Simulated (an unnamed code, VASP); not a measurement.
## CsI: VASP beside the unnamed code

The input INCAR:

```
ALGO = Normal
EDIFF = 1E-6
ENCUT = 500
GGA = RE
GGA_COMPAT = F
ISIF = 2
ISMEAR = -1
IVDW = 13
LASPH = T
LCHARG = T
LELF = T
LREAL = F
LVHAR = T
LWAVE = F
NBANDS = 15
NELM = 120
PREC = Accurate
SIGMA = 0.05
```

The input KPOINTS:

```
k-points
0
Gamma
  6 6 6
```

POSCAR

```
CsI
1.0
    4.4734758827      0.0000000000      0.0000000000
    0.0000000000      4.4734758827      0.0000000000
    0.0000000000      0.0000000000      4.4734758827
Cs I
1 1
Direct
    0.0000000000      0.0000000000      0.0000000000
    0.5000000000      0.5000000000      0.5000000000
```

Contents of input.yaml:

```yaml
crystal:
  lattice:
    - [4.4734758827, 0.0, 0.0]
    - [0.0, 4.4734758827, 0.0]
    - [0.0, 0.0, 4.4734758827]
  atoms:
    - { symbol: Cs, position: [0.0, 0.0, 0.0] }
    - { symbol: I, position: [0.5, 0.5, 0.5] }
hamiltonian:
  xc: revpbe
  pseudopotentials: { kind: paw }
  dispersion: d4
kpoints:
  mp_grid: { grid: [6, 6, 6] }
scf:
  occupations: { method: fermi_dirac, width: 0.05 }
output:
  forces: true
  stress: true
  eigenvalues: true
  write_density: true
  write_potential: true
  elf: true
  volumetric_format: npy
```

Alike in both runs: task single point; functional revPBE; dispersion D4; k mesh 6 × 6 × 6; occupations fermi-dirac, width 0.05 eV; no spin polarisation.

|  | VASP | unnamed code |
| --- | --- | --- |
| version | VASP 6.6.1 | unnamed code |
| potentials or method | VASP PAW PBE potentials, release 64 (Cs_sv, I) | unnamed-code PAW |
| plane-wave cutoff (eV) | 500 | 420 |
| valence electrons in the cell | 16 | 26 |

|  | VASP | unnamed code | unnamed code less VASP |
| --- | --- | --- | --- |
| gap on the k mesh at the Fermi level (eV) | 4.23 | 4.25 | +0.018 |
| least direct gap on the mesh (eV) | 4.30 | 4.32 | +0.014 |
| pressure (GPa) | 1.7 | 1.7 | -0.05 |

VASP's potentials were made for PBE, not for revPBE. VASP's potentials hold 16 valence electrons a cell and the unnamed code's 26, so a difference there can come from the potentials and not from the codes.

Neither program's run includes spin-orbit coupling.

How long it took:

|  | VASP | unnamed code |
| --- | --- | --- |
| wall time | not given | 1.2 s |
| run on | 1 core | 2 threads |
| processor | Intel Xeon 6975P-C (Granite Rapids) | Arm Neoverse V2 |
| launch command | `mpirun -np 1 vasp_std > vasp.out` | `dft run input.yaml --threads 2 --pin off --max-ram 5120MiB --backend cpu --events-out ev --progress --plain --runs-dir out` |

Each time is that of a single run on a shared host, so it is rough. A run may also have computed things that aren't shown. The unnamed code was a development build.
